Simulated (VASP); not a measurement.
# SiO2: single point with PBE

SiO2:

```xyz
18
Lattice="0.0000 3.6068 -3.6068 7.2137 0.0000 0.0000 -3.6068 -7.2137 -3.6068" Properties=species:S:1:pos:R:3 pbc="T T T"
Si    3.7620   -0.0412   -0.1248
Si    3.9470   -3.8382   -3.5913
Si    0.4203   -0.1767   -3.6171
Si    2.0244   -2.0458   -5.3025
Si    5.6486   -1.9170   -1.7285
Si    1.9465    1.6466   -1.9163
O     1.4059   -3.0200   -6.3110
O     5.0851   -3.0724   -2.9115
O     1.6943    0.5815   -3.0307
O     4.6722   -0.8973   -0.9284
O    -2.7678   -4.6573   -4.8338
O     0.8477   -1.3956   -4.3490
O     2.8259    2.6574   -2.8612
O     3.0368   -4.6534   -2.4736
O    -0.4744   -0.8446   -2.2444
O     3.1713    1.1239   -1.0587
O     2.9639   -2.6886   -4.1772
O    -0.7060    0.8010   -4.1312
```

This cell differs from its parent crystal: dynamics (nvt langevin) at 1200 K, volume x 1.04, from the last frame before.

```json
{
 "Program": "VASP 6.6.1",
 "Task": "single point",
 "Functional": "PBE",
 "Potentials or basis": "VASP PAW PBE potentials, release 64 (Si, O)",
 "Cutoff": "520 eV",
 "k mesh": "2 × 2 × 2, shifted",
 "Occupations": "fermi-dirac, width 0.1034 eV",
 "Spin": "no spin polarisation",
 "Dipole correction": "no",
 "Mended": "yes",
 "Further INCAR settings": "LREAL = Auto; ALGO = Normal; EDIFF = 1e-06; NBANDS = 63; ISYM = -1"
}
```

| Item | Value |
| --- | --- |
| Pressure | 8.1 GPa |
| Largest force | 7.494 eV/Å |
| Band gap on the k mesh | 5.49 eV (least direct gap 5.50 eV) |

Forces on the atoms (eV/Å):
```
Si   0.102  3.205  4.424
Si  -4.967  0.194  0.893
Si  -4.239  1.698  5.317
Si   1.410  1.147  1.433
Si   1.948 -0.993  0.364
Si   2.454  2.677 -1.184
O   -2.963 -1.734 -2.380
O    3.985  3.530  3.930
O   -1.004 -1.467 -0.612
O    2.755 -5.218 -4.620
O    0.055 -1.992 -0.895
O    1.705 -3.851 -4.206
O   -1.241  1.383  0.164
O    0.629  0.821 -0.823
O    1.235  0.154 -1.816
O   -0.078 -0.546  2.210
O    0.174 -0.667  0.339
O   -1.963  1.659 -2.537
```

Stress tensor (GPa, compression positive):
```
 6.86 -2.89 -0.23
-2.89 10.63  5.74
-0.23  5.74  6.90
```

Levels at points of the mesh, in eV from the valence-band top:
| k point | band 44 | band 45 | band 46 | band 47 | band 48 | band 49 | band 50 | band 51 | band 52 | band 53 |
| --- | --- | --- | --- | --- | --- | --- | --- | --- | --- | --- |
| (0.25, 0.25, 0.25) | -0.75 | -0.63 | -0.49 | -0.21 | 0.00 | 6.16 | 6.26 | 7.11 | 7.92 | 8.21 |

Run time: 2.4 min on 1 thread of Intel(R) Xeon(R) Platinum 8259CL CPU @ 2.50GHz (Skylake/Cascade Lake), on a shared host, peak memory 0.36 GiB.

Caveat: the cell stands under pressure; the atoms stand as in a frame of molecular dynamics; a shifted mesh leaves out Γ, where band edges can lie; forces of over 1 eV/Å act on the atoms, so gaps and moduli don't describe the material at rest. A k mesh can miss the band edges.
